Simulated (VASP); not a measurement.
Write the native input for VASP 6.6.1 that does the following.

| Item | Value |
| --- | --- |
| Task | relaxation of cell and atoms |
| Functional | PBE |
| Potentials or basis | VASP PAW PBE potentials, release 64 (Zr_sv, C) |
| Cutoff | 600 eV |
| k mesh | 6 × 6 × 4 |
| Occupations | gaussian, width 0.2 eV |
| Spin | no spin polarisation |
| Dipole correction | no |
| Further INCAR settings | ALGO = Normal; EDIFF = 1e-07; IBRION = 2; EDIFFG = -0.025; NSW = 80; ISIF = 3 |

The structure of Zr2C lies in POSCAR:

```
Zr2C
1.0
   -1.6353387635     -2.9114468923     -0.0588376721
   -0.0805584016      1.8778316634     -5.4281960205
    5.0110791914     -2.9721049864      0.0192969137
Zr C
4 2
Direct
    0.6231524524      0.2241695729      0.8666517462
    0.1287358010      0.2503415912      0.3694645676
    0.9440512500      0.7792702621      0.5877336974
    0.3393964777      0.7576252212      0.1502168842
    0.9924393893      1.0155400023      1.0137273801
    0.4722246295     -0.0269466498      0.5122057245
```

The input as run:

INCAR

```
PREC = Accurate
ENCUT = 600
EDIFF = 1E-7
ISMEAR = 0
SIGMA = 0.2
LREAL = False
LASPH = True
NELM = 60
ALGO = Normal
ISIF = 3
LWAVE = False
LCHARG = False
GGA = PE
IBRION = 2
NSW = 80
EDIFFG = -0.025
```

KPOINTS

```
regular mesh
0
Gamma
  6 6 4
```

Potentials or basis: VASP PAW PBE potentials, release 64 (Zr_sv, C).

Command:

```sh
$ cat potpaw_PBE.64/Zr_sv/POTCAR potpaw_PBE.64/C/POTCAR > POTCAR
$ mpirun -np 1 vasp_std > vasp.out
```

Results of the run:

```yaml
Relaxed_volume: 17.31 Å³/atom
Relaxed_cell: a = 3.339 Å, b = 5.719 Å, c = 5.775 Å, α = 99.70°, β = 90.03°, γ = 106.87°
Space_group_after_relaxing_to_0.1_Å: R-3m (No. 166)
Energy_gained_by_relaxing: 301.1 meV/atom
Ionic_steps: 15
Pressure_after_relaxing: -0.1 GPa
Largest_force_after_relaxing: 0.023 eV/Å
Band_gap_on_the_k_mesh: zero (bands 28 and 29 overlap by 0.80 eV)
```

Run time: 66 min on 1 thread of Intel(R) Xeon(R) Platinum 8488C (Sapphire Rapids) (shared host), peak memory 0.43 GiB.
